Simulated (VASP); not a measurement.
A run of VASP 6.6.1 is set up as follows.

File INCAR:

```
ALGO     = Fast           # electronic algorithm
EDIFF    = 1E-6           # SCF threshold, eV
ENCUT    = 520            # plane-wave cutoff, eV
GGA      = PE             # functional
ISIF     = 2              # what is computed and relaxed
ISMEAR   = 0              # smearing method
LASPH    = True           # aspherical terms in the spheres
LCHARG   = False          # write CHGCAR
LREAL    = False          # projectors in reciprocal space
LWAVE    = False          # write WAVECAR
NBANDS   = 19             # bands
NELM     = 80             # most SCF steps
PREC     = Accurate       # precision mode
SIGMA    = 0.1            # smearing width, eV
```

The input KPOINTS:

```
k-points
0
Gamma
  14 14 10
```

The input POSCAR:

```
Ti
1.0
    2.1382582147      2.1382582147      0.0000000000
   -2.0637003694      2.0637003694      0.0000000000
    0.0000000000      0.0000000000      3.9819562330
Ti
2
Direct
    0.0000000000      0.0000000000      0.0000000000
    0.5000000000      0.5000000000      0.5000000000
```

Potentials or basis: VASP PAW PBE potentials, release 64 (Ti_sv).

Run with:

```bash
$ cat potpaw_PBE.64/Ti_sv/POTCAR > POTCAR
$ mpirun -np 1 vasp_std > vasp.out
```

Question: Estimate the band gap on the k mesh.

Answer: Zero (bands 12 and 13 overlap by 1.23 eV).

Question: Predict the pressure.

Answer: -1.5 GPa.

Stress tensor (GPa, compression positive):
```
-2.13 -1.72  0.00
-1.72 -2.13  0.00
 0.00  0.00 -0.37
```

Caveat: the cell differs from its parent crystal (uniaxial strain along a: +4.0 %, then relaxed in part).

The PBE single point behind this (2 atoms in its input) took 7.3 min of wall time on one MPI rank of Intel Xeon Platinum 8259CL (Skylake/Cascade Lake). The host was shared with other jobs, which can slow a run.
